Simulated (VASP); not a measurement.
Input of a VASP 6.6.1 run:

The input POSCAR:

```
K2S
1.0
   -0.0370275685      3.7027568457      3.7027568457
    3.7027568457     -0.0370275685      3.7027568457
    3.6657292772      3.6657292772      0.0000000000
S K
1 2
Direct
    0.0000000000      0.0000000000      0.0000000000
    0.2518297169      0.2518297169      0.2481702831
    0.7481702831      0.7481702831      0.7518297169
```

The input INCAR.step1:

```
SYSTEM = K2S
PREC     = Accurate       ! precision mode
ENCUT    = 400            ! plane-wave cutoff, eV
EDIFF    = 1E-5           ! SCF threshold, eV
ISMEAR   = 0              ! smearing method
SIGMA    = 0.01           ! smearing width, eV
LREAL    = .False.        ! projectors in reciprocal space
LASPH    = .True.         ! aspherical terms in the spheres
NELM     = 120            ! most SCF steps
ALGO     = Normal         ! electronic algorithm
ISIF     = 2              ! what is computed and relaxed
LWAVE    = .True.         ! write WAVECAR
NBANDS   = 19             ! bands
GGA      = PE             ! functional
GGA_COMPAT= .False.
```

INCAR.step2

```
SYSTEM = K2S
PREC     = Accurate       ! precision mode
ENCUT    = 400            ! plane-wave cutoff, eV
EDIFF    = 1E-6           ! SCF threshold, eV
ISMEAR   = 0              ! smearing method
SIGMA    = 0.01           ! smearing width, eV
LREAL    = .False.        ! projectors in reciprocal space
LASPH    = .True.         ! aspherical terms in the spheres
NELM     = 120            ! most SCF steps
ALGO     = Normal         ! electronic algorithm
ISIF     = 2              ! what is computed and relaxed
LWAVE    = .False.        ! write WAVECAR
LCHARG   = .True.         ! write CHGCAR
GGA      = PE             ! functional
LHFCALC  = .True.         ! exact exchange
HFSCREEN = 0.2079         ! screening, 1/A
PRECFOCK = Normal       
LELF     = .True.         ! ELF
LVHAR    = .True.       
NBANDS   = 19             ! bands
ISTART   = 1            
GGA_COMPAT= .False.
```

KPOINTS

```
Automatic mesh
0
Gamma
  4 4 4
  0 0 0
```

Potentials or basis: VASP PAW PBE potentials, release 64 (S, K_sv).

The run is started by

```bash
$ cat potpaw_PBE.64/S/POTCAR potpaw_PBE.64/K_sv/POTCAR > POTCAR
$ cp INCAR.step1 INCAR
$ mpirun -np 1 vasp_std > vasp.out
$ cp INCAR.step2 INCAR
$ mpirun -np 1 vasp_std > vasp.out
```

Task: Estimate the pressure.

Result: 0.2 GPa.

Task: What does it give for the largest force?

Result: 0.004 eV/Å.

Task: Estimate the band gap on the k mesh.

Result: 3.29 eV, indirect (least direct gap 3.47 eV).

Stress tensor (GPa, compression positive):
```
0.20 0.18 0.00
0.18 0.20 0.00
0.00 0.00 0.20
```

Caveat: the cell differs from its parent crystal (shear xy strain -2.0%); the PAW data sets were made with another functional, which shifts forces and pressure a little. A k mesh can miss the band edges.

The HSE06 single point behind this (3 atoms in its input) took 33 min of wall time on one MPI rank of Intel Xeon Platinum 8259CL (Skylake/Cascade Lake). The host was shared with other jobs, which can slow a run.
